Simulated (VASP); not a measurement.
# Cs6Ga17 (a cell with a defect) in VASP: further runs, part 3 of 3

VASP 6.6.1. The steps go on from the part before.

## Step 4: Single point, LDA

INCAR

```
ALGO     = Normal         # electronic algorithm
EDIFF    = 1E-6           # SCF threshold, eV
ENCUT    = 400            # plane-wave cutoff, eV
GGA      = CA             # functional
GGA_COMPAT= F            
ISIF     = 2              # what is computed and relaxed
ISMEAR   = 0              # smearing method
LASPH    = T              # aspherical terms in the spheres
LCHARG   = F              # write CHGCAR
LREAL    = F              # projectors in reciprocal space
LWAVE    = F              # write WAVECAR
NBANDS   = 154            # bands
NELM     = 120            # most SCF steps
PREC     = Accurate       # precision mode
SIGMA    = 0.1            # smearing width, eV
```

KPOINTS

```
k-points
0
Gamma
  3 3 2
```

POSCAR

```
Cs6Ga17
1.0
   -3.1617689300      3.1617689300      7.8285062400
    3.1617689300     -3.1617689300      7.8285062400
    6.3235378600      6.3235378600    -15.6570124800
Cs Ga
6 17
Direct
   -0.0068226024      0.0137065702      0.0039356924
    0.3795191225      0.8778374800      0.2486577190
    0.1361068154      0.6513334293      0.2534105963
    0.0015040763     -0.0148590739      0.4937091497
    0.3725355237      0.8729824365      0.7516630097
    0.1235716493      0.6173439757      0.7411466656
    0.6158541471      0.3121616505      0.3488377153
    0.6667983289      0.3781455145      0.1450440434
    0.0774251191      0.3679737077      0.3558518269
    0.4994840624      0.5047455159      0.0015756212
    0.7853844330      0.5591433585      0.3986526302
    0.4260291893      0.2173411053      0.1013348088
    0.7938393449      0.9896283206      0.1176595312
   -0.3845086758     -0.0816778804      0.1512977421
    0.6141530777      0.3081681934      0.8486898662
    0.6853478553      0.3907643419      0.6471023169
    0.6104344460      0.9094619906      0.6482470874
    0.0769318473      0.3861200017      0.8426340789
    0.4736634618      0.4914538194      0.4840432789
    0.7869144368      0.5747007948      0.9028812077
    0.4595777312      0.2306346882      0.6186519456
    0.7795647371      0.9807040405      0.6021608606
    0.0031868025      0.2178002088      0.8876761908
```

Potentials or basis: VASP PAW LDA potentials, release 64 (Cs_sv, Ga_d).

Run with:

```
cat potpaw_LDA.64/Cs_sv/POTCAR potpaw_LDA.64/Ga_d/POTCAR > POTCAR
mpirun -np 1 vasp_std > vasp.out
```

OUTCAR:

```text
EDIFF = 1E-6
   ENCUT = 400
   GGA = CA
   ISIF = 2
   ISMEAR = 0
   LASPH = T
   LREAL = F
   NELM = 120
   PREC = Accurate

 ion  position               nearest neighbor table
   1  0.993  0.014  0.004-
   2  0.380  0.878  0.249-
   3  0.136  0.651  0.253-
   4  0.002  0.985  0.494-
   5  0.373  0.873  0.752-
   6  0.124  0.617  0.741-
   7  0.616  0.312  0.349-  14 2.49  11 2.54  19 2.62  12 2.79
   8  0.667  0.378  0.145-  12 2.52  10 2.66   9 2.67  11 2.80  13 2.83
[... 1784 lines left out ...]
  Total       -9.7442070     -6.1804608    -14.1312325      0.0520706      0.9112620      0.0923661
  in kB      -24.9360660    -15.8162053    -36.1627527      0.1332521      2.3319792      0.2363708
  external PRESSURE =     -25.6383413 kB  Pullay stress =       0.0000000 kB

 VOLUME and BASIS-vectors are now :
 -----------------------------------------------------------------------------
  energy-cutoff  :      400.00
  volume of cell :      626.08
      direct lattice vectors                 reciprocal lattice vectors
    -3.161768930  3.161768930  7.828506240     0.000000000  0.158139324  0.063869145
     3.161768930 -3.161768930  7.828506240     0.158139324  0.000000000  0.063869145
     6.323537860  6.323537860-15.657012480     0.079069662  0.079069662  0.000000000

 POSITION                                       TOTAL-FORCE (eV/Angst)
 -----------------------------------------------------------------------------------
     -3.07197      3.12175      7.82078        -0.004464      0.006220      0.001237
      3.14796     -0.00317      5.94999        -0.005321     -0.003349     -0.003489
      3.23148     -0.02658      2.19683        -0.004295     -0.000090      0.002142
      6.23202      0.01196     -0.00605         0.003086      0.000298      0.002282
      6.33547      3.17087     -2.01825        -0.005299     -0.010566     -0.001725
      6.24786      3.12547     -5.80388        -0.001390      0.000902     -0.000826
[... 15 lines left out ...]
      4.44374      3.17183      4.35224        -0.009573      0.002000      0.005505
      6.29181      4.93470    -12.16836         0.003959      0.012869      0.002387
 -----------------------------------------------------------------------------------
    total drift:                               -0.000626     -0.000185     -0.005812

  FREE ENERGIE OF THE ION-ELECTRON SYSTEM (eV)
  ---------------------------------------------------
  free  energy   TOTEN  =       -70.6472863440 eV

  energy  without entropy=      -70.6053187107  energy(sigma->0) =      -70.62630253
```

OSZICAR:

```text
N       E                     dE             d eps       ncg     rms          rms(c)
DAV:   1     0.326837598889E+04    0.32684E+04   -0.10170E+05  3120   0.236E+03
DAV:   2     0.731137903726E+03   -0.25372E+04   -0.24874E+04  3120   0.670E+02
DAV:   3     0.218512740650E+02   -0.70929E+03   -0.67856E+03  3656   0.227E+02
DAV:   4    -0.690003307307E+02   -0.90852E+02   -0.89386E+02  3824   0.749E+01
DAV:   5    -0.729766751695E+02   -0.39763E+01   -0.39551E+01  3768   0.178E+01    0.601E+00
DAV:   6    -0.711730131587E+02    0.18037E+01   -0.36595E+00  3800   0.102E+01    0.318E+00
DAV:   7    -0.706235457636E+02    0.54947E+00   -0.37209E+00  3696   0.127E+01    0.105E+00
DAV:   8    -0.706483005689E+02   -0.24755E-01   -0.79620E-01  3488   0.928E+00    0.672E-01
DAV:   9    -0.706477335689E+02    0.56700E-03   -0.17530E-01  3784   0.224E+00    0.233E-01
DAV:  10    -0.706469526514E+02    0.78092E-03   -0.29348E-02  3480   0.237E+00    0.114E-01
DAV:  11    -0.706470375580E+02   -0.84907E-04   -0.55757E-03  3920   0.977E-01    0.584E-02
DAV:  12    -0.706472470750E+02   -0.20952E-03   -0.37104E-03  4832   0.282E-01    0.207E-02
DAV:  13    -0.706472835163E+02   -0.36441E-04   -0.51867E-04  3432   0.217E-01    0.140E-02
DAV:  14    -0.706472820127E+02    0.15036E-05   -0.82730E-05  3560   0.102E-01    0.612E-03
DAV:  15    -0.706472849842E+02   -0.29715E-05   -0.56976E-05  3656   0.444E-02    0.362E-03
DAV:  16    -0.706472865139E+02   -0.15297E-05   -0.21787E-05  3040   0.394E-02    0.270E-03
DAV:  17    -0.706472863440E+02    0.16989E-06   -0.16845E-06  2008   0.197E-02
   1 F= -.70647286E+02 E0= -.70626303E+02  d E =-.419676E-01
```

stdout:

```text
POSCAR found type information on POSCAR CsGa
 POSCAR found :  2 types and      23 ions
 scaLAPACK will be used
 -----------------------------------------------------------------------------
|                                                                             |
|                                                                             |
|     You have a (more or less) 'large supercell' and for larger cells it     |
[... 26 lines left out ...]
 -----------------------------------------------------------------------------

 POSCAR, INCAR and KPOINTS ok, starting setup
 FFT: planning ... GRIDC
 FFT: planning ... GRID_SOFT
 FFT: planning ... GRID
 WAVECAR not read
 entering main loop
```

Run time: 25 min. Hardware: 1 thread of Intel Xeon Platinum 8488C (Sapphire Rapids), shared host; peak memory 0.84 GiB.

Results:

```yaml
Free_energy: -70.6473 eV
Pressure: -2.6 GPa
Largest_force: 0.020 eV/Å
Band_gap_on_the_k_mesh: zero (an odd number of electrons rules out a gap without spin polarisation)
```

Forces in eV/Å, atoms in the order of the input:
```
Cs  -0.004  0.006  0.001
Cs  -0.005 -0.003 -0.003
Cs  -0.004  0.000  0.002
Cs   0.003  0.000  0.002
Cs  -0.005 -0.011 -0.002
Cs  -0.001  0.001 -0.001
Ga   0.004  0.007 -0.009
Ga   0.006 -0.001  0.017
Ga   0.003  0.014  0.002
Ga  -0.005  0.009 -0.004
Ga   0.005  0.000  0.009
Ga   0.000 -0.003 -0.014
Ga  -0.004 -0.006  0.002
Ga  -0.002 -0.003 -0.012
Ga   0.010 -0.002 -0.005
Ga  -0.001 -0.003  0.009
Ga  -0.010  0.005 -0.009
Ga   0.004  0.007  0.004
Ga   0.010 -0.008  0.001
Ga   0.003 -0.004  0.005
Ga   0.002 -0.019 -0.005
Ga  -0.010  0.002  0.006
Ga   0.004  0.013  0.002
```

Stress tensor (GPa, compression positive):
```
-2.49  0.01  0.02
 0.01 -1.58  0.23
 0.02  0.23 -3.62
```

Caveat: spin-orbit coupling is left out, which moves the levels of the heavy elements.

## Step 5: Single point, LDA

INCAR

```
SYSTEM = Cs6Ga17
PREC = Accurate ; ENCUT = 400
EDIFF = 1E-6 ; ISMEAR = 0
SIGMA = 0.1 ; LREAL = .False.
LASPH = .True. ; NELM = 120
ALGO = Normal ; ISIF = 2
LWAVE = .False. ; LCHARG = .False.
NBANDS = 154 ; GGA_COMPAT = .False.
```

KPOINTS

```
Automatic mesh
0
Gamma
  3 3 2
  0 0 0
```

POSCAR

```
Cs6Ga17
1.0
   -3.1617689300      3.1617689300      7.8285062400
    3.1617689300     -3.1617689300      7.8285062400
    6.3235378600      6.3235378600    -15.6570124800
Cs Ga
6 17
Direct
    0.0038989587      0.0031835364      0.0034257722
    0.3633754976      0.8672187687      0.2473264231
    0.1128254233      0.6328371751      0.2466650844
   -0.0049840117      0.0130130340      0.5012508140
    0.3709618005      0.8592672505      0.7467863883
    0.1413459314      0.6363199585      0.7613569503
    0.6256274863      0.2915717652      0.3340987350
    0.6883143667      0.3837301224      0.1497971580
    0.0898811303      0.3928061768      0.3524773710
    0.4956828544      0.4757343694     -0.0079663475
    0.7865833010      0.5782973653      0.3936826275
    0.4343007206      0.2301344724      0.1092930121
    0.7685269528      1.0002420199      0.1152246600
    0.0145703105      0.2341092823      0.3990162716
    0.6038761284      0.2984728806      0.8418960427
    0.6930661311      0.3859704763      0.6517817385
    0.6107133433      0.9067251711      0.6472746887
    0.0815809566      0.3784462623      0.8433476035
    0.5036698322      0.4838945098      0.4905935678
    0.7727641615      0.5636446734      0.8963702955
    0.4331275703      0.2287418247      0.6064232689
    0.7731106680      0.9855988400      0.6045121552
    0.0137315552      0.2263029084      0.8962853747
```

Run with:

```
cat potpaw_LDA.64/Cs_sv/POTCAR potpaw_LDA.64/Ga_d/POTCAR > POTCAR
mpirun -np 1 vasp_std > vasp.out
```

Wall time 25 min (1 thread of AMD EPYC 9755, shared host); peak memory 0.81 GiB.

It converged, with:

* Free energy: -70.9533 eV
* Pressure: -2.6 GPa
* Largest force: 0.024 eV/Å
* Band gap on the k mesh: zero (an odd number of electrons rules out a gap without spin polarisation)

Forces in eV/Å, atoms in the order of the input:
```
Cs   0.005  0.003 -0.003
Cs  -0.004 -0.003  0.001
Cs   0.004 -0.003 -0.006
Cs   0.008  0.000  0.001
Cs  -0.010  0.002 -0.001
Cs   0.005  0.007  0.005
Ga  -0.018  0.002 -0.015
Ga  -0.002 -0.005  0.011
Ga  -0.001  0.003  0.009
Ga  -0.005 -0.001 -0.002
Ga   0.013 -0.002  0.006
Ga   0.006 -0.014 -0.004
Ga  -0.012 -0.008  0.002
Ga   0.008  0.010 -0.005
Ga   0.012  0.004  0.001
Ga   0.008 -0.014  0.013
Ga  -0.010  0.005 -0.002
Ga   0.006  0.014 -0.002
Ga  -0.008 -0.001 -0.004
Ga   0.003  0.001  0.001
Ga   0.006 -0.012 -0.005
Ga  -0.019  0.001  0.001
Ga   0.006  0.011 -0.002
```

Stress tensor (GPa, compression positive):
```
-2.83  0.06  0.86
 0.06 -2.22  0.03
 0.86  0.03 -2.90
```

Levels at points of the mesh, in eV from the Fermi level:
```
           k point  band 134  band 135  band 136  band 137  band 138  band 139  band 140  band 141  band 142  band 143
(0.00, 0.00, 0.00)     -0.65     -0.62     -0.42     -0.33     -0.13      0.24      0.32      0.70      0.99      1.06
(0.00, 0.00, 0.50)     -0.90     -0.71     -0.62     -0.49      0.21      0.46      0.67      1.05      1.12      1.26
```

Caveat: spin-orbit coupling is left out, which moves the levels of the heavy elements.

## Step 6: The runs side by side

| cell | gap on the mesh (eV) | pressure (GPa) | largest force (eV/Å) |
| --- | --- | --- | --- |
| as given, atomic positions A | none | -2.2 | 0.04 |
| as given, atomic positions B | none | -2.5 | 0.68 |
| as given, atomic positions C | none | -2.6 | 0.02 |
| as given, atomic positions D | none | -2.6 | 0.02 |

Alike in all rows: task single point; level LDA; potentials or basis VASP PAW LDA potentials, release 64 (Cs_sv, Ga_d); no spin polarisation; k mesh 3 × 3 × 2; cutoff (eV) 400; smearing gaussian 0.1 eV.

Caveats: spin-orbit coupling is left out, which moves the levels of the heavy elements.

Absolute energies hang on the potentials; compare differences alone.
